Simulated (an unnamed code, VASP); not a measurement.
Two plane-wave programs on CdGeS2

File INCAR:

```
ALGO = Fast ; EDIFF = 1E-6
ENCUT = 520 ; GGA = PE
ISIF = 2 ; ISMEAR = 0
LASPH = T ; LCHARG = F
LREAL = F ; LWAVE = F
NBANDS = 27 ; NELM = 80
PREC = Accurate ; SIGMA = 0.1
```

KPOINTS

```
k-points
0
Gamma
  4 4 6
```

Contents of POSCAR:

```
CdGeS2
1.0
    4.9599484600      0.0000000000      0.0000000000
    0.0000000000      4.9599484600      0.0000000000
    0.0000000000      0.0000000000      3.0130225200
Cd Ge S
1 1 2
Direct
    0.5000000000      0.5000000000      0.5000000000
    0.0000000000      0.0000000000      0.0000000000
    0.5000000000      0.0000000000      0.0000000000
    0.0000000000      0.5000000000      0.0000000000
```

Input for the unnamed code:

```yaml
crystal:
  lattice:
    - [4.95994846, 0.0, 0.0]
    - [0.0, 4.95994846, 0.0]
    - [0.0, 0.0, 3.01302252]
  atoms:
    - { symbol: Cd, position: [0.5, 0.5, 0.5] }
    - { symbol: Ge, position: [0.0, 0.0, 0.0] }
    - { symbol: S, position: [0.5, 0.0, 0.0] }
    - { symbol: S, position: [0.0, 0.5, 0.0] }
basis:
  ecutwfc: 420
kpoints:
  mp_grid: { grid: [4, 4, 6] }
hamiltonian:
  xc: pbe
scf:
  occupations: { method: gaussian, width: 0.1 }
  lower_state_search: "off"
output:
  forces: true
  stress: true
  eigenvalues: true
```

Alike in both runs: task single point; functional PBE; k mesh 4 × 4 × 6; occupations gaussian, width 0.1 eV; no spin polarisation.

|  | VASP | unnamed code |
| --- | --- | --- |
| version | VASP 6.6.1 | unnamed code |
| potentials or method | VASP PAW PBE potentials, release 64 (Cd, Ge_d, S) | scalar-relativistic, plane waves, PAW |
| plane-wave cutoff (eV) | 520 | 420 |
| valence electrons in the cell | 38 | 46 |

|  | VASP | unnamed code | unnamed code less VASP |
| --- | --- | --- | --- |
| gap on the k mesh at the Fermi level (eV) | none | none | - |
| pressure (GPa) | 4.4 | 4.3 | -0.19 |
| traceless stress, the component that is largest in VASP (GPa) | 2.28 | 2.30 | +0.013 |

A gap of «none» marks a metal or a gap that the smearing closes. The functional is the same, so the differences come from potentials, cutoffs and numerics. VASP's potentials hold 38 valence electrons a cell and the unnamed code's 46, so a difference there can come from the potentials and not from the codes.

Cost of the runs:

|  | unnamed code | VASP |
| --- | --- | --- |
| wall time | 2.9 s | not given |
| run on | 1 thread | 1 core |
| processor | Arm Neoverse V2 | virtual AMD Turin |
| launch command | `dft run input.yaml --threads 1 --pin off --max-ram 2048MiB --backend cpu --events-out ev --progress --plain --runs-dir out` | `mpirun -np 1 vasp_std > vasp.out` |

Each run was timed once on a shared host, so it is rough. A run may also have computed things that aren't shown. The unnamed code was a development build. These times show the scale of the cost.
